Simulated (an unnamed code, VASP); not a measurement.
## Two plane-wave programs on Sn2PbO3

The input INCAR:

```
SYSTEM = Sn2PbO3
  PREC = Accurate
  ENCUT = 600
  EDIFF = 1E-6
  ISMEAR = 0
  SIGMA = 0.02
  LREAL = .False.
  LASPH = .True.
  NELM = 120
  ALGO = Normal
  ISIF = 2
  LWAVE = .False.
  LCHARG = .False.
  GGA = PE
  NBANDS = 72
  GGA_COMPAT = .False.
```

The input KPOINTS:

```
regular mesh
0
Gamma
  8 8 2
  0 0 0
```

File POSCAR:

```
Sn2PbO3
1.0
    3.9199134512      0.0000000000      0.0000000000
    0.0000000000      3.9199134512      0.0000000000
    0.0000000000      0.0000000000     15.6629372894
Sn Pb O
4 2 6
Direct
    0.5000000000      0.5000000000      0.4148716351
    0.0000000000      0.0000000000      0.2688530059
    0.0000000000      0.0000000000      0.5863640554
    0.0000000000      0.0000000000      0.9277651880
    0.5000000000      0.5000000000      0.0798817941
    0.5000000000      0.5000000000      0.7383187418
    0.0000000000      0.5000000000      0.9973565073
    0.0000000000      0.5000000000      0.3387339408
    0.0000000000      0.5000000000      0.6558823416
    0.5000000000      0.0000000000      0.9973565073
    0.5000000000      0.0000000000      0.3387339408
    0.5000000000      0.0000000000      0.6558823416
```

Input for the unnamed code:

```yaml
crystal:
  lattice:
    - [3.9199135655, 0.0, 0.0]
    - [0.0, 3.9199135655, 0.0]
    - [0.0, 0.0, 15.6629346899]
  atoms:
    - { symbol: Sn, position: [0.5, 0.5, 0.4148715942] }
    - { symbol: Sn, position: [0.0, 0.0, 0.2688529526] }
    - { symbol: Sn, position: [0.0, 0.0, 0.5863640514] }
    - { symbol: Sn, position: [0.0, 0.0, 0.9277652148] }
    - { symbol: Pb, position: [0.5, 0.5, 0.0798818435] }
    - { symbol: Pb, position: [0.5, 0.5, 0.7383187628] }
    - { symbol: O, position: [0.0, 0.5, 0.9973565487] }
    - { symbol: O, position: [0.0, 0.5, 0.3387338862] }
    - { symbol: O, position: [0.0, 0.5, 0.6558823555] }
    - { symbol: O, position: [0.5, 0.0, 0.9973565487] }
    - { symbol: O, position: [0.5, 0.0, 0.3387338862] }
    - { symbol: O, position: [0.5, 0.0, 0.6558823555] }
basis:
  ecutwfc: 420
kpoints:
  mp_grid: { grid: [8, 8, 2] }
  band_path: { path: [VBM, CBM], npoints: 2 }
hamiltonian:
  xc: pbe
scf:
  occupations: { method: gaussian, width: 0.02 }
output:
  forces: false
  stress: false
  eigenvalues: true
checkpoint:
  read: start.run
  write: ck
  compress: false
  write_wavefunctions: false
  write_every: 100000
```

Alike in both runs: task single point; functional PBE; k mesh 8 × 8 × 2; occupations gaussian, width 0.02 eV; no spin polarisation.

|  | VASP | unnamed code |
| --- | --- | --- |
| version | VASP 6.6.1 | unnamed code |
| potentials or method | VASP PAW PBE potentials, release 64 (Sn_d, Pb_d, O) | scalar-relativistic, plane waves, PAW |
| plane-wave cutoff (eV) | 600 | 420 |
| valence electrons in the cell | 120 | 120 |

```csv
,VASP,unnamed code,unnamed code less VASP
gap on the k mesh at the Fermi level (eV),0.85,0.85,-0.003
least direct gap on the mesh (eV),1.53,1.56,+0.033
```

With one functional, cell and mesh, what is left measures potentials, basis and numerics.

Spin-orbit coupling is off throughout.

Time and hardware:

|  | unnamed code | VASP |
| --- | --- | --- |
| wall time | 239 s | not given |
| run on | 1 thread | 1 core |
| processor | Arm Neoverse V1 | Intel Xeon 8259CL |
| launch command | `dft run input.yaml --threads 1 --pin off --max-ram 2560MiB --backend cpu --events-out ev --progress --plain --runs-dir out` | `mpirun -np 1 vasp_std > vasp.out` |

Each time is that of a single run on a host shared with other jobs, which can slow it. A run may also have computed things that aren't shown. The unnamed code was a development build.
